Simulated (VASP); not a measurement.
# Te2Mo in VASP: further runs

Runs on Te2Mo. Level: PBE. Tasks: single point.

Everything below comes from runs of VASP 6.6.1. Logs are shortened: lines on timing, memory, paths and dates and some standing lists are left out, and cuts for length are marked.

**1. The cell of the first run**

The cell holds a slab with vacuum, 3 atoms: a = 3.561 Å, b = 3.561 Å, c = 31.534 Å, α = 90.00°, β = 90.00°, γ = 120.00°.

**2. Single point, PBE**

INCAR

```
PREC = Accurate
ENCUT = 400
EDIFF = 1E-6
ISMEAR = -1
SIGMA = 0.2
LREAL = F
LASPH = T
NELM = 120
ALGO = Normal
ISIF = 2
LWAVE = F
LCHARG = F
LDIPOL = T
IDIPOL = 3
DIPOL = 0.5 0.5 0.285
GGA = PE
NBANDS = 20
GGA_COMPAT = F
NELMDL = -8
```

KPOINTS

```
Automatic mesh
0
Gamma
  6 6 1
```

POSCAR

```
Te2Mo
1.0
    3.5613614769      0.0000000000      0.0000000000
   -1.7806807384      3.0842295110      0.0000000000
    0.0000000000      0.0000000000     31.5341825584
Mo Te
1 2
Direct
    0.3333333333      0.6666666667      0.2854045759
    0.6666666667      0.3333333333      0.3421377290
    0.6666666667      0.3333333333      0.2286714228
```

Potentials or basis: VASP PAW PBE potentials, release 64 (Mo_sv, Te).

On the command line:

```bash
$ cat potpaw_PBE.64/Mo_sv/POTCAR potpaw_PBE.64/Te/POTCAR > POTCAR
$ mpirun -np 1 vasp_std > vasp.out
```

OUTCAR:

```text
PREC = Accurate
   ENCUT = 400
   EDIFF = 1E-6
   ISMEAR = -1
   LREAL = F
   LASPH = T
   NELM = 120
   ISIF = 2
   GGA = PE
   NELMDL = -8

 ion  position               nearest neighbor table
   1  0.333  0.667  0.285-   2 2.73   3 2.73   2 2.73   3 2.73   2 2.73   3 2.73
   2  0.667  0.333  0.342-   1 2.73   1 2.73   1 2.73   3 3.58
   3  0.667  0.333  0.229-   1 2.73   1 2.73   1 2.73   2 3.58

  LATTYP: Found a hexagonal cell.
 ALAT       =     3.5613614769
 C/A-ratio  =     8.8545301461

  Lattice vectors:

 A1 = (   3.5613614769,   0.0000000000,   0.0000000000)
 A2 = (  -1.7806807384,   3.0842295110,   0.0000000000)
 A3 = (   0.0000000000,   0.0000000000,  31.5341825584)

Analysis of symmetry for initial positions (statically):
=====================================================================
 Subroutine PRICEL returns:
 Original cell was already a primitive cell.

 Routine SETGRP: Setting up the symmetry group for a
 hexagonal supercell.

 Subroutine GETGRP returns: Found 12 space group operations
 (whereof  6 operations were pure point group operations)
 out of a pool of 24 trial point group operations.

The static configuration has the point symmetry C_3v.
 The point group associated with its full space group is D_3h.

Analysis of symmetry for dynamics (positions and initial velocities):
=====================================================================
 Subroutine PRICEL returns:
 Original cell was already a primitive cell.

 Routine SETGRP: Setting up the symmetry group for a
 hexagonal supercell.

 Subroutine GETGRP returns: Found 12 space group operations
 (whereof  6 operations were pure point group operations)
 out of a pool of 24 trial point group operations.

The dynamic configuration has the point symmetry C_3v.
 The point group associated with its full space group is D_3h.

 Subroutine INISYM returns: Found 12 space group operations
 (whereof  6 operations are pure point group operations),
 and found     1 'primitive' translations

----------------------------------------------------------------------------------------

                                     Primitive cell

  volume of cell :     346.3732

  direct lattice vectors                    reciprocal lattice vectors
     3.561361477  0.000000000  0.000000000     0.280791491  0.162115043  0.000000000
    -1.780680738  3.084229511  0.000000000     0.000000000  0.324230086  0.000000000
     0.000000000  0.000000000 31.534182558     0.000000000  0.000000000  0.031711620

  length of vectors
     3.561361477  3.561361477 31.534182558     0.324230086  0.324230086  0.031711620

  position of ions in fractional coordinates (direct lattice)
     0.333333333  0.666666667  0.285404576
     0.666666667  0.333333333  0.342137729
     0.666666667  0.333333333  0.228671423

  ion indices of the primitive-cell ions
   primitive index   ion index
                 1           1
                 2           2
                 3           3

----------------------------------------------------------------------------------------

 KPOINTS: Automatic mesh

Automatic generation of k-mesh.
 Grid dimensions read from file:
 generate k-points for:    6    6    1

 Generating k-lattice:

  Cartesian coordinates                     Fractional coordinates (reciprocal lattice)
     0.046798582  0.027019174  0.000000000     0.166666667  0.000000000  0.000000000
     0.000000000  0.054038348  0.000000000     0.000000000  0.166666667  0.000000000
     0.000000000  0.000000000  0.031711620     0.000000000  0.000000000  1.000000000

  Length of vectors
     0.054038348  0.054038348  0.031711620

  Shift w.r.t. Gamma in fractional coordinates (k-lattice)
     0.000000000  0.000000000  0.000000000

 Subroutine IBZKPT returns following result:
 ===========================================

 Found      7 irreducible k-points:

 Following reciprocal coordinates:
            Coordinates               Weight
  0.000000  0.000000  0.000000      1.000000
  0.166667  0.000000  0.000000      6.000000
  0.333333  0.000000  0.000000      6.000000
  0.500000  0.000000  0.000000      3.000000
  0.166667  0.166667  0.000000      6.000000
  0.333333  0.166667  0.000000     12.000000
  0.333333  0.333333  0.000000      2.000000
   k-points           NKPTS =      7   k-points in BZ     NKDIM =      7   number of bands    NBANDS=     20
   number of dos      NEDOS =    301   number of ions     NIONS =      3
   total plane-waves  NPLWV = 120960
   dimension x,y,z NGX =    24 NGY =   24 NGZ =  210
   dimension x,y,z NGXF=    48 NGYF=   48 NGZF=  420
   ions per type =               1   2
   NGX,Y,Z   is equivalent  to a cutoff of  11.20, 11.20, 11.07 a.u.
   NGXF,Y,Z  is equivalent  to a cutoff of  22.41, 22.41, 22.14 a.u.
 SYSTEM =  unknown system
   PREC   = accura    normal or accurate (medium, high low for compatibility)
   ISTART =      0    job   : 0-new  1-cont  2-samecut
   ICHARG =      2    charge: 1-file 2-atom 10-const
   ISPIN  =      1    spin polarized calculation?
   LNONCOLLINEAR =      F non collinear calculations
   LSORBIT =      F    spin-orbit coupling
   LASPH  =      T    aspherical Exc in radial PAW
   ENCUT  =  400.0 eV  29.40 Ry    5.42 a.u.   5.81  5.81 51.42*2*pi/ulx,y,z
   NELM   =    120;   NELMIN=  2; NELMDL= -8     # of ELM steps
   EDIFF  = 0.1E-05   stopping-criterion for ELM
   LREAL  =      F    real-space projection
   EDIFFG = 0.1E-04   stopping-criterion for IOM
   NSW    =      0    number of steps for IOM
   IBRION =     -1    ionic relax: 0-MD 1-quasi-New 2-CG
   NFREE  =      0    steps in history (QN), initial steepest desc. (CG)
   ISIF   =      2    stress and relaxation
   ISYM   =      2    0-nonsym 1-usesym 2-fastsym
   POTIM  = 0.5000    time-step for ionic-motion
   TEBEG  =    0.0;   TEEND  =   0.0 temperature during run
   PSTRESS=    0.0 pullay stress
   NELECT =      26.0000    total number of electrons
   NUPDOWN=      -1.0000    fix difference up-down
   EMIN   =  10.00;   EMAX   =-10.00  energy-range for DOS
   EFERMI =   0.00;   METHOD = LEGACY
   ISMEAR =    -1;   SIGMA  =   0.20  broadening in eV -4-tet -1-fermi 0-gaus
   EFERMI_NEDOS =   21; number of points for ismear=-14 and -15
   IALGO  =     38    algorithm
   IMIX   =      4    mixing-type and parameters
     AMIX     =   0.40;   BMIX     =  1.00
     AMIX_MAG =   1.60;   BMIX_MAG =  1.00
  volume/ion in A,a.u.               =     115.46       779.15
  Fermi-wavevector in a.u.,A,eV,Ry     =   0.690586  1.305019  6.488743  0.476909
  Thomas-Fermi vector in A             =   1.771996
   LORBIT       =      0    0 simple, 1 ext, 2 COOP (PROOUT), +10 PAW based schemes
   GGA     = PE    functional components
   LHFCALC =     F    Hartree Fock is set to
   AEXX    =    0.0000 exact exchange contribution
   IVDW    =     0    specifies the selected vdW correction
   LEPSILON=     F    determine dielectric tensor
   LRPA    =     F    only Hartree local field effects (RPA)
 non-spin polarized calculation
  energy-cutoff  :      400.00
  volume of cell :      346.37
 maximum number of plane-waves:      6320
 NGX is ok and might be reduce to    24
   NGX = 11   NGY = 11   NGZ =103

 dipolmoment           0.000000      0.000000     -0.000010 electrons x Angstroem

 number of electron      25.9999999 magnetization

 dipolmoment           0.000000      0.000000      0.000007 electrons x Angstroem

 Free energy of the ion-electron system (eV)
  ---------------------------------------------------
  ext. energy  EPLUGINS =         0.00000000
  ---------------------------------------------------
  free energy    TOTEN  =       -18.02718476 eV

  energy without entropy =      -17.97172008  energy(sigma->0) =      -17.99945242

 E-fermi :  -1.6129     XC(G=0):  -2.6678

 val. band max:       -2.1361908553   @ k =   0.3333   0.3333   0.0000
 cond. band min:      -1.0889225394   @ k =   0.3333   0.3333   0.0000
 fundamental gap:      1.0472683159
 Fermi energy:        -1.6128504966

 k-point     1 :       0.0000    0.0000    0.0000
  band No.  band energies     occupation
      1     -62.7931      2.00000
      2     -36.9388      2.00000
      3     -36.8495      2.00000
      4     -36.8495      2.00000
      5     -14.6707      2.00000
      6     -13.6854      2.00000
[... 12 lines left out ...]
     19       2.3783      0.00000
     20       2.8213      0.00000

 k-point     2 :       0.1667    0.0000    0.0000
  band No.  band energies     occupation
      1     -62.7910      2.00000
      2     -36.9324      2.00000
      3     -36.8781      2.00000
      4     -36.8561      2.00000
      5     -14.3076      2.00000
      6     -13.4379      2.00000
[... 12 lines left out ...]
     19       2.8251      0.00000
     20       3.2644      0.00000

 k-point     3 :       0.3333    0.0000    0.0000
  band No.  band energies     occupation
      1     -62.7869      2.00000
      2     -36.9352      2.00000
      3     -36.9197      2.00000
      4     -36.8695      2.00000
      5     -13.3969      2.00000
      6     -12.8288      2.00000
[... 12 lines left out ...]
     19       3.7296      0.00000
     20       3.9029      0.00000

 k-point     4 :       0.5000    0.0000    0.0000
  band No.  band energies     occupation
      1     -62.7849      2.00000
      2     -36.9633      2.00000
      3     -36.9132      2.00000
      4     -36.8762      2.00000
      5     -12.7629      2.00000
      6     -12.4288      2.00000
[... 12 lines left out ...]
     19       3.8386      0.00000
     20       4.4429      0.00000

 k-point     5 :       0.1667    0.1667    0.0000
  band No.  band energies     occupation
      1     -62.7879      2.00000
      2     -36.9229      2.00000
      3     -36.9157      2.00000
      4     -36.8714      2.00000
      5     -13.6621      2.00000
      6     -13.0014      2.00000
[... 12 lines left out ...]
     19       3.6677      0.00000
     20       4.1341      0.00000

 k-point     6 :       0.3333    0.1667    0.0000
  band No.  band energies     occupation
      1     -62.7849      2.00000
      2     -36.9492      2.00000
      3     -36.9133      2.00000
      4     -36.8904      2.00000
      5     -12.8045      2.00000
      6     -12.4385      2.00000
[... 12 lines left out ...]
     19       4.6756      0.00000
     20       4.6957      0.00000

 k-point     7 :       0.3333    0.3333    0.0000
  band No.  band energies     occupation
      1     -62.7838      2.00000
      2     -36.9363      2.00000
      3     -36.9205      2.00000
      4     -36.9100      2.00000
      5     -12.4741      2.00000
      6     -12.2133      2.00000
[... 12 lines left out ...]
     19       3.0678      0.00000
     20       5.2350      0.00000

------------------------ aborting loop because EDIFF is reached ----------------------------------------

 vacuum level on the upper side and lower side of the slab       (xc-potential included)        -0.006        -0.006

  FORCE on cell =-STRESS in cart. coord.  units (eV):
  Direction    XX          YY          ZZ          XY          YZ          ZX
  --------------------------------------------------------------------------------------
  -------------------------------------------------------------------------------------
  Total        0.1235673      0.1235673      0.8075361      0.0000000     -0.0000000      0.0000000
  in kB        0.5715705      0.5715705      3.7353232      0.0000000     -0.0000000      0.0000000
  external PRESSURE =       1.6261547 kB  Pullay stress =       0.0000000 kB

 VOLUME and BASIS-vectors are now :
 -----------------------------------------------------------------------------
  energy-cutoff  :      400.00
  volume of cell :      346.37
      direct lattice vectors                 reciprocal lattice vectors
     3.561361477  0.000000000  0.000000000     0.280791491  0.162115043  0.000000000
    -1.780680738  3.084229511  0.000000000     0.000000000  0.324230086  0.000000000
     0.000000000  0.000000000 31.534182558     0.000000000  0.000000000  0.031711620

 POSITION                                       TOTAL-FORCE (eV/Angst)
 -----------------------------------------------------------------------------------
     -0.00000      2.05615      9.00000         0.000000      0.000000      0.000000
      1.78068      1.02808     10.78903        -0.000000     -0.000000      0.256774
      1.78068      1.02808      7.21097        -0.000000     -0.000000     -0.256774
 -----------------------------------------------------------------------------------
    total drift:                                0.000001     -0.000000      0.000124

  FREE ENERGIE OF THE ION-ELECTRON SYSTEM (eV)
  ---------------------------------------------------
  free  energy   TOTEN  =       -18.0271847571 eV

  energy  without entropy=      -17.9717200804  energy(sigma->0) =      -17.99945242

 vacuum level on the upper side and lower side of the slab         2.785         2.785
```

Run time: 78 s. Hardware: 1 thread of Intel Xeon 8481C, shared host; peak memory 0.33 GiB.

What came out:

- Free energy: -18.0272 eV
- Largest force: 0.257 eV/Å
- Band gap on the k mesh: 1.05 eV

Forces in eV/Å, atoms in the order of the input:
```
Mo   0.000  0.000  0.000
Te   0.000  0.000  0.257
Te   0.000  0.000 -0.257
```

Levels at points of the mesh, in eV from the valence-band top:
```
           k point  band 11  band 12  band 13  band 14  band 15  band 16
(0.00, 0.00, 0.00)    -0.91    -0.91    -0.38     3.06     3.06     3.36
(0.50, 0.00, 0.00)    -1.54    -0.71    -0.35     1.38     1.74     3.32
```

Caveat: spin-orbit coupling is left out, which moves the levels of the heavy elements.

**3. Single point, PBE**

Changes to INCAR since step 2:

```diff
@@ -3,4 +3,4 @@
 EDIFF = 1E-6
-ISMEAR = -1
-SIGMA = 0.2
+ISMEAR = 0
+SIGMA = 0.01
 LREAL = F
@@ -16,2 +16,3 @@
 GGA = PE
+ISYM = 0
 NBANDS = 20
```

KPOINTS

```
Automatic mesh
0
Gamma
  6 6 1
  0.5 0.5 0.5
```

POSCAR is that of step 2.

Potentials or basis: VASP PAW PBE potentials, release 64 (Mo_sv, Te).

On the command line:

```bash
$ cat potpaw_PBE.64/Mo_sv/POTCAR potpaw_PBE.64/Te/POTCAR > POTCAR
$ mpirun -np 1 vasp_std > vasp.out
```

Run time: 5.1 min. Hardware: 1 thread of Intel Xeon 8481C, shared host; peak memory 0.48 GiB.

It converged, with:

```yaml
Free_energy: -18.0189 eV
Largest_force: 0.238 eV/Å
Band_gap_on_the_k_mesh: 1.35 eV
```

Forces on the atoms (eV/Å):
```
Mo   0.000  0.000  0.000
Te   0.000  0.000  0.238
Te   0.000  0.000 -0.238
```

Levels at points of the mesh, in eV from the valence-band top:
```csv
k point,band 9,band 10,band 11,band 12,band 13,band 14,band 15,band 16,band 17,band 18
"(0.08, 0.08, 0.50)",-1.99,-1.36,-1.22,-0.52,-0.32,2.37,2.38,2.88,3.41,4.77
```

Caveat: spin-orbit coupling is left out, which moves the levels of the heavy elements.

(Part 1 of 3 ends here.)
